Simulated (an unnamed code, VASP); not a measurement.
CaSn2 in VASP and in the unnamed code

```
CELL_PARAMETERS angstrom
0.00000 3.39085 3.39085
3.39085 0.00000 3.39085
3.39085 3.39085 0.00000
ATOMIC_POSITIONS crystal
Ca 0.00000 0.00000 0.00000
Sn 0.25000 0.25000 0.25000
Sn 0.75000 0.75000 0.75000
```

Alike in both runs: task single point; functional PBE; k mesh 6 × 6 × 6; occupations gaussian, width 0.1 eV; no spin polarisation.

|  | VASP | unnamed code |
| --- | --- | --- |
| version | VASP 6.6.1 | unnamed code |
| potentials or method | VASP PAW PBE potentials, release 64 (Ca_sv, Sn_d) | scalar-relativistic, plane waves, PAW |
| plane-wave cutoff (eV) | 520 | 420 |
| valence electrons in the cell | 38 | 38 |

```csv
,VASP,unnamed code,unnamed code less VASP
gap on the k mesh at the Fermi level (eV),none,none,-
pressure (GPa),10.7,10.6,-0.07
```

A gap of «none» marks a metal or a gap that the smearing closes.

Time and hardware:

- unnamed code: 2 s of wall time on 1 thread of an Arm Neoverse V2, started by `dft run input.yaml --threads 1 --pin off --max-ram 2560MiB --backend cpu --events-out ev --progress --plain --runs-dir out`.

Each run was timed once on a host shared with other jobs, which can slow it. A time includes anything else that the run computed. The unnamed code was a development build.
